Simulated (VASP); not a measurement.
Wanted: the native input for a VASP 6.6.1 run.

```
Task                   : single point
Functional             : PBE
Potentials or basis    : VASP PAW PBE potentials, release 64 (Rh_pv)
Cutoff                 : 400 eV
k mesh                 : 2 × 2 × 2
Occupations            : fermi-dirac, width 0.15 eV
Spin                   : no spin polarisation
Dipole correction      : no
Further INCAR settings : ALGO = Normal; EDIFF = 1e-06; NBANDS = 70
```

The structure of Rh lies in POSCAR:

```
Rh
1.0
    0.0000000000      3.8070320000      3.8070320000
    3.8070320000      0.0000000000      3.8070320000
    3.8070320000      3.8070320000      0.0000000000
Rh
8
Direct
    0.0025887621     -0.0063223792      0.0103964190
    0.0024118526      0.0041869887      0.5012973361
    0.0154806947      0.4942578628     -0.0116186310
    0.0007987850      0.4984079461      0.4970483568
    0.4960630749      0.0026745244     -0.0038124187
    0.4991884754     -0.0104000965      0.5069514782
    0.4957449793      0.5020564576     -0.0000115576
    0.4888536529      0.5149818809      0.5025154766
```

The input as run:

INCAR

```
SYSTEM = Rh
  ALGO = Normal
  EDIFF = 1E-6
  ENCUT = 400
  GGA = PE
  GGA_COMPAT = .FALSE.
  ISIF = 2
  ISMEAR = -1
  LASPH = .TRUE.
  LCHARG = .FALSE.
  LREAL = .FALSE.
  LWAVE = .FALSE.
  NBANDS = 70
  NELM = 120
  PREC = Accurate
  SIGMA = 0.15
```

KPOINTS

```
k-points
0
G
  2 2 2
  0 0 0
```

Potentials or basis: VASP PAW PBE potentials, release 64 (Rh_pv).

Launch:

```console
$ cat potpaw_PBE.64/Rh_pv/POTCAR > POTCAR
$ mpirun -np 1 vasp_std > vasp.out
```

Results of the run:

```yaml
Pressure: -1.7 GPa
Largest_force: 2.138 eV/Å
Band_gap_on_the_k_mesh: zero (bands 60 and 61 overlap by 1.69 eV)
```

Caveat: the k points lie up to 0.71 Å⁻¹ apart, too coarse for converged energies and pressures of a metal; forces of over 1 eV/Å act on the atoms, so gaps and moduli don't describe the material at rest.

Run time: 70 s on 1 thread of Intel Xeon 8259CL (shared host), peak memory 0.2 GiB.
